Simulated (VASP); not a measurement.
Input of a VASP 6.6.1 run:

The input INCAR:

```
SYSTEM = Fe2Si
PREC = Accurate
ENCUT = 600
EDIFF = 1E-6
ISMEAR = -1
SIGMA = 0.0204
LREAL = .FALSE.
LASPH = .TRUE.
NELM = 120
ALGO = Normal
ISIF = 2
LWAVE = .FALSE.
LCHARG = .TRUE.
GGA = PE
LELF = .TRUE.
LVHAR = .TRUE.
NBANDS = 29
GGA_COMPAT = .FALSE.
```

Contents of KPOINTS:

```
Automatic mesh
0
G
  5 5 5
  0 0 0
```

Contents of POSCAR:

```
Fe2Si
1.0
   -2.8255880000      2.8255880000      2.3499560000
    2.8255880000     -2.8255880000      2.3499560000
    2.8255880000      2.8255880000     -2.3499560000
Si Fe
2 4
Direct
    0.2500000000      0.2500000000      0.0000000000
    0.7500000000      0.7500000000      0.0000000000
    0.6661000000      0.1661000000      0.8322000000
    0.1661000000      0.3339000000      0.5000000000
    0.3339000000      0.8339000000      0.1678000000
    0.8339000000      0.6661000000      0.5000000000
```

Potentials or basis: VASP PAW PBE potentials, release 64 (Si, Fe).

The run is started by

```bash
$ cat potpaw_PBE.64/Si/POTCAR potpaw_PBE.64/Fe/POTCAR > POTCAR
$ mpirun -np 1 vasp_std > vasp.out
```

Estimate the pressure.

-20.2 GPa.

What does it give for the largest force?

0.451 eV/Å.

Forces on the atoms (eV/Å):
```
Si   0.000  0.000  0.000
Si   0.000  0.000  0.000
Fe  -0.319 -0.319  0.000
Fe   0.319 -0.319  0.000
Fe   0.319  0.319  0.000
Fe  -0.319  0.319  0.000
```

Spin polarisation is off, so any magnetic state and its effect on volume and gap are missing.

Timing: the PBE single point behind this (6 atoms in its input) took 54 s of wall time on one MPI rank of Intel Xeon 6975P-C. The host was shared with other jobs.
